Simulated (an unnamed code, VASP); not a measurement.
Two plane-wave programs on SiGe2S

```
Si Ge S
1.0
     3.90905   -0.02682   -0.10659
     0.01636    6.61065   -1.11572
     0.18070   -1.11289    6.94203
Si Ge S
2 4 2
Direct
  0.75026 0.90633 0.54037
  0.25039 0.40979 0.54069
  0.74975 0.14120 0.22975
  0.24922 0.63828 0.23375
  0.75051 0.28894 0.68045
  0.25037 0.79197 0.68587
  0.74967 0.41075 0.04336
  0.24983 0.91274 0.04578
```

Change from the starting cell: the structure that the rattled cell fell into.

Alike in both runs: functional PBE; k mesh 4 × 4 × 4; occupations gaussian, width 0.1 eV; no spin polarisation.

The unnamed code relaxed the structure, and its values are those at the end. VASP's run is a single point on that final structure, the one shown.

```csv
,VASP,unnamed code
version,VASP 6.6.1,unnamed code
potentials or method,"VASP PAW PBE potentials, release 64 (Si, Ge_d, S), cutoff 520 eV","scalar-relativistic, plane waves, PAW"
valence electrons in the cell,76,76
```

|  | VASP | unnamed code | unnamed code less VASP |
| --- | --- | --- | --- |
| gap on the k mesh at the Fermi level (eV) | 0.39 | 0.39 | -0.006 |
| least direct gap on the mesh (eV) | 0.61 | 0.61 | 0.000 |
| pressure (GPa) | 0.0 | 0.1 | +0.04 |
| rms of the force components (eV/Å) | 0.010 | 0.007 | -0.0033 |

The functional is the same, so the differences come from potentials, cutoffs and numerics.

Time and hardware:

|  | unnamed code | VASP |
| --- | --- | --- |
| wall time | 194 s | not given |
| run on | 1 thread | 1 core |
| processor | Arm Neoverse V2 | Intel Xeon 8259CL |
| launch command | `dft run input.yaml --threads 1 --pin off --max-ram 2560MiB --backend cpu --events-out ev --progress --plain --runs-dir out` | `mpirun -np 1 vasp_std > vasp.out` |

Each time is that of a single run on a shared host, so it is rough. The unnamed code's time covers its whole relaxation, of 7 steps. The unnamed code was a development build. These times show the scale of the cost.
